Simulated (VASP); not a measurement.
Set up this calculation in VASP 6.6.1, as the native input.

```yaml
Task: single point
Functional: PBE
Potentials_or_basis: VASP PAW PBE potentials, release 64 (Zr_sv)
Cutoff: 500 eV
k_mesh: 15 × 15 × 15
Occupations: gaussian, width 0.1 eV
Spin: no spin polarisation
Dipole_correction: no
Further_INCAR_settings: ALGO = Normal; EDIFF = 1e-06; NBANDS = 12
```

The structure of Zr lies in POSCAR:

```
Zr
1.0
   -1.7439712000      1.7439712000      1.6715712000
    1.8163712000     -1.8163712000      1.8163712000
    1.6715712000      1.7439712000     -1.7439712000
Zr
1
Direct
    0.0000000000      0.0000000000      0.0000000000
```

This cell differs from its parent crystal: strained.

One way to write it, as run:

INCAR

```
SYSTEM = Zr
PREC = Accurate ; ENCUT = 500
EDIFF = 1E-6 ; ISMEAR = 0
SIGMA = 0.1 ; LREAL = .False.
LASPH = .True. ; NELM = 120
ALGO = Normal ; ISIF = 2
LWAVE = .False. ; LCHARG = .False.
GGA = PE ; NBANDS = 12
GGA_COMPAT = .False.
```

KPOINTS

```
regular mesh
0
Gamma
  15 15 15
  0 0 0
```

Potentials or basis: VASP PAW PBE potentials, release 64 (Zr_sv).

Launch:

```bash
$ cat potpaw_PBE.64/Zr_sv/POTCAR > POTCAR
$ mpirun -np 1 vasp_std > vasp.out
```

It gave:

- Pressure: 7.3 GPa
- Band gap on the k mesh: zero (bands 6 and 7 overlap by 1.55 eV)

Caveat: the cell differs from its parent crystal (strained); the cell stands under pressure.

Wall time 72 s on 1 thread of Intel Xeon 8259CL, on a shared host, peak memory 0.2 GiB.
